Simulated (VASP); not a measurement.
# MgCd7O8 (P1) in VASP: a series of runs, part 2 of 2

VASP 6.6.1. The steps go on from the part before.

### Step 3. Relaxation of volume and atoms at fixed shape, PBEsol

This run uses another cell than the first one, of 12.43 Å³/atom.

The input, INCAR:

```
SYSTEM = MgCd7O8
ALGO     = Normal         ! electronic algorithm
EDIFF    = 1E-6           ! SCF threshold, eV
EDIFFG   = -0.03          ! ionic threshold
ENCUT    = 600            ! plane-wave cutoff, eV
GGA      = PS             ! functional
IBRION   = 2              ! ionic algorithm
ISIF     = 8              ! what is computed and relaxed
ISMEAR   = -1             ! smearing method
ISYM     = 0            
LASPH    = .TRUE.         ! aspherical terms in the spheres
LCHARG   = .FALSE.        ! write CHGCAR
LREAL    = Auto         
LUSENCCL = .FALSE.      
LWAVE    = .FALSE.        ! write WAVECAR
NELM     = 60             ! most SCF steps
NSW      = 100            ! ionic steps
PREC     = Accurate       ! precision mode
SIGMA    = 0.05           ! smearing width, eV
```

The input, KPOINTS:

```
Automatic mesh
0
Gamma
  1 1 1
  0.25 0.25 0.25
```

The input, POSCAR:

```
MgCd7O8
1.0
    9.2668660000      0.0000000000      0.0000000000
    0.0000000000      9.2668660000      0.0000000000
    0.0000000000      0.0000000000      9.2668660000
O Cd Mg
32 28 4
Direct
    0.2506700000      0.9979330000      0.9998500000
    0.2497210000      0.0005890000      0.5040670000
    0.2549010000      0.5001550000      0.0019870000
    0.2471480000      0.4997540000      0.5006890000
    0.7510110000      0.0007260000      0.0024180000
    0.7464520000      0.9985560000      0.5020470000
    0.7511440000      0.5017440000      0.9995920000
    0.7511750000      0.4956900000      0.4955850000
    0.9967020000      0.2488680000      0.0002250000
    0.0026460000      0.2514580000      0.4973090000
    0.0020260000      0.7504410000      0.9983720000
    0.0001780000      0.7512320000      0.5008290000
    0.5038150000      0.2490610000      0.0014120000
    0.4967030000      0.2477820000      0.4989040000
    0.5005740000      0.7501460000      0.9987260000
    0.5042420000      0.7484340000      0.4985630000
    0.0002460000      0.0030390000      0.2510180000
    0.0004040000      0.0006920000      0.7477000000
    0.9969780000      0.5006430000      0.2506410000
    0.9970100000      0.4988560000      0.7497920000
    0.4987310000      0.9979930000      0.2496230000
    0.4996210000      0.0010060000      0.7502860000
    0.5007600000      0.4962700000      0.2509340000
    0.5006930000      0.5039310000      0.7504080000
    0.2483410000      0.2547040000      0.2497980000
    0.2496540000      0.2495830000      0.7481830000
    0.2479510000      0.7510310000      0.2467810000
    0.2547210000      0.7464790000      0.7505620000
    0.7515500000      0.2505880000      0.2525770000
    0.7493100000      0.2503500000      0.7481320000
    0.7513920000      0.7468780000      0.2516890000
    0.7514610000      0.7499080000      0.7489600000
    0.0005750000      0.0003160000      0.0009790000
    0.9997440000      0.5035170000      0.0011740000
    0.9987280000      0.5006930000      0.5008870000
    0.4986060000      0.0008460000      0.9981240000
    0.4949380000      0.0020320000      0.4975580000
    0.5005210000      0.4988860000      0.9981620000
    0.5011790000      0.4992870000      0.5023070000
    0.2512580000      0.2484560000      0.0002670000
    0.2496920000      0.2510540000      0.4973260000
    0.2491200000      0.7512390000      0.9976160000
    0.7518290000      0.2465300000      0.9980630000
    0.7482820000      0.2504150000      0.5001430000
    0.7495490000      0.7509170000      0.0009110000
    0.7521620000      0.7530830000      0.4963050000
    0.2504650000      0.0021460000      0.7504620000
    0.2531680000      0.5007320000      0.2459160000
    0.2496710000      0.4990730000      0.7477270000
    0.7534740000      0.0019730000      0.2532430000
    0.7526700000      0.9958660000      0.7519980000
    0.7480050000      0.4997680000      0.2479220000
    0.7509550000      0.5009550000      0.7464990000
    0.9978940000      0.2534960000      0.2492470000
    0.9998410000      0.2465370000      0.7473110000
    0.0010160000      0.7486820000      0.7516240000
    0.4993100000      0.2496590000      0.2541370000
    0.4980540000      0.2501270000      0.7555670000
    0.4995950000      0.7511640000      0.2471780000
    0.5018470000      0.7494530000      0.7500890000
    0.0020230000      0.0019100000      0.5025360000
    0.2486930000      0.7496480000      0.4989960000
    0.2466550000      0.0030960000      0.2499910000
    0.0059690000      0.7501160000      0.2496060000
```

Potentials or basis: VASP PAW PBE potentials, release 64 (O, Cd, Mg).

Started as:

```sh
cat potpaw_PBE.64/O/POTCAR potpaw_PBE.64/Cd/POTCAR potpaw_PBE.64/Mg/POTCAR > POTCAR
mpirun -np 1 vasp_std > vasp.out
```

Wall time 27 min (1 × NVIDIA H100 80GB with 1 thread of AMD EPYC 7R13 (Zen 3), shared host); peak memory 2.3 GiB.

The run converged. Its results:

```yaml
Free_energy: -286.5152 eV
Relaxed_volume: 12.62 Å³/atom
Relaxed_cell: a = 9.314 Å, b = 9.314 Å, c = 9.314 Å, α = 90.00°, β = 90.00°, γ = 90.00°
Space_group_after_relaxing_to_0.1_Å: P-43m (No. 215)
Energy_gained_by_relaxing: 32.3 meV/atom
Ionic_steps: 12
Pressure_after_relaxing: 0.0 GPa
Largest_force_after_relaxing: 0.028 eV/Å
Band_gap_on_the_k_mesh: 1.21 eV
```

Forces on the atoms (eV/Å):
```
O    0.004  0.004  0.005
O   -0.005 -0.002 -0.006
O   -0.003 -0.007 -0.008
O    0.011 -0.008  0.002
O   -0.013  0.011 -0.019
O    0.015 -0.001 -0.007
O   -0.002 -0.004  0.000
O   -0.011  0.004  0.013
O   -0.002  0.008 -0.009
O   -0.002 -0.004  0.005
O   -0.015 -0.007  0.008
O    0.000 -0.010 -0.001
O   -0.007  0.004 -0.009
O    0.025  0.011  0.006
O    0.004 -0.005 -0.004
O   -0.005  0.005  0.006
O    0.002 -0.007 -0.008
O   -0.004  0.003  0.002
O   -0.002 -0.008 -0.002
O    0.000 -0.006  0.008
O    0.015  0.004 -0.001
O    0.011  0.008 -0.001
O    0.007  0.001 -0.006
O   -0.002 -0.005 -0.001
O    0.010 -0.008  0.000
O    0.007  0.011  0.010
O    0.002 -0.007  0.007
O   -0.007 -0.001  0.001
O   -0.010  0.012 -0.010
O    0.005  0.003  0.006
O   -0.008  0.001  0.002
O   -0.015 -0.006  0.010
Cd   0.004  0.003  0.003
Cd  -0.006 -0.008 -0.002
Cd   0.007  0.005  0.011
Cd  -0.003  0.003 -0.009
Cd   0.014  0.005  0.001
Cd   0.003 -0.003  0.003
Cd  -0.002 -0.005 -0.002
Cd  -0.005 -0.002  0.002
Cd   0.012 -0.004  0.000
Cd   0.002 -0.001  0.010
Cd  -0.002  0.014 -0.012
Cd   0.005  0.000  0.004
Cd  -0.009 -0.003 -0.001
Cd  -0.008  0.002  0.006
Cd   0.006  0.003 -0.006
Cd   0.007 -0.004  0.007
Cd  -0.006  0.002  0.002
Cd  -0.006  0.000 -0.005
Cd  -0.005  0.011 -0.007
Cd  -0.003 -0.005 -0.003
Cd  -0.001 -0.004  0.019
Cd   0.004 -0.016 -0.006
Cd  -0.001  0.009  0.006
Cd  -0.007 -0.004 -0.009
Cd   0.003  0.005 -0.006
Cd   0.012  0.004 -0.006
Cd   0.005 -0.007  0.000
Cd  -0.010  0.007  0.010
Mg  -0.005 -0.011 -0.016
Mg  -0.008  0.007 -0.005
Mg  -0.004 -0.006  0.003
Mg   0.002  0.006  0.006
```

The path:
```
step  energy change (eV)  largest force (eV/Å)  pressure (GPa)  volume (Å³)
   1              0.0000                2.0096            3.58       795.79
   2             -1.1403                0.8316           -3.01       828.20
   3             -1.1417                0.7997           -3.20       829.24
   4             -1.7851                0.5040           -0.71       812.29
   5             -1.8505                0.5560            0.53       804.91
   6             -1.9895                0.3218            0.21       806.40
   7             -2.0456                0.1289           -0.08       808.10
   8             -2.0592                0.0564            0.11       807.15
   9             -2.0608                0.0547            0.20       806.66
  10             -2.0628                0.0355           -0.24       809.11
  11             -2.0632                0.0350           -0.12       808.44
  12             -2.0647                0.0279           -0.03       807.93
```

Final structure:
```
O Cd Mg
1.0
     9.31374    0.00000    0.00000
     0.00000    9.31374    0.00000
     0.00000    0.00000    9.31374
O Cd Mg
32 28 4
Direct
  0.24842 0.99855 0.01517
  0.23787 0.98775 0.48770
  0.25043 0.50125 0.00065
  0.24818 0.51622 0.49789
  0.75156 0.99969 0.00146
  0.76485 0.99835 0.49847
  0.75066 0.50025 0.99977
  0.75132 0.50075 0.49925
  0.00021 0.24910 0.00096
  0.00157 0.23456 0.49811
  0.00257 0.75208 0.01480
  0.01264 0.76281 0.48747
  0.50026 0.24974 0.00040
  0.49818 0.24897 0.49993
  0.49954 0.75013 0.00085
  0.48492 0.75151 0.49775
  0.01265 0.98804 0.26262
  0.00189 0.99839 0.73391
  0.00188 0.51631 0.25121
  0.00036 0.50100 0.74849
  0.48362 0.99843 0.25165
  0.49905 0.99962 0.74926
  0.49911 0.50108 0.24985
  0.50026 0.50016 0.74951
  0.24802 0.23502 0.25146
  0.24989 0.24895 0.74879
  0.23771 0.76283 0.26197
  0.24908 0.75165 0.73396
  0.75110 0.24888 0.25024
  0.75002 0.24957 0.74968
  0.76644 0.75189 0.25129
  0.75179 0.74998 0.74852
  0.00198 0.99857 0.00432
  0.00072 0.50238 0.00163
  0.00171 0.50435 0.49779
  0.49828 0.99971 0.00235
  0.49542 0.99819 0.49836
  0.50027 0.50015 0.99989
  0.49800 0.50211 0.49944
  0.25005 0.24814 0.00193
  0.24794 0.24606 0.49814
  0.24895 0.75193 0.00356
  0.75036 0.24971 0.00024
  0.75169 0.24776 0.49971
  0.75282 0.75019 0.00181
  0.75482 0.75166 0.49785
  0.24846 0.99827 0.74597
  0.24842 0.50469 0.25123
  0.25017 0.50208 0.74742
  0.75472 0.99836 0.25198
  0.75234 0.99949 0.74810
  0.75229 0.50235 0.24979
  0.75047 0.50000 0.74922
  0.00160 0.24646 0.25162
  0.00018 0.24781 0.74769
  0.00240 0.75175 0.74562
  0.49778 0.24786 0.25038
  0.49977 0.24967 0.74998
  0.49583 0.75194 0.25137
  0.49871 0.75008 0.74742
  0.00603 0.99472 0.49464
  0.24467 0.75562 0.49418
  0.24447 0.99471 0.25551
  0.00605 0.75592 0.25534
```

Levels at points of the mesh, in eV from the valence-band top:
| k point | band 264 | band 265 | band 266 | band 267 | band 268 | band 269 | band 270 | band 271 | band 272 | band 273 |
| --- | --- | --- | --- | --- | --- | --- | --- | --- | --- | --- |
| (0.25, 0.25, 0.25) | -0.12 | -0.11 | -0.05 | -0.05 | 0.00 | 1.21 | 2.90 | 2.90 | 3.07 | 3.75 |

Caveat: the PAW data sets were made with another functional, which shifts forces and pressure a little; a shifted mesh leaves out Γ, where band edges can lie.
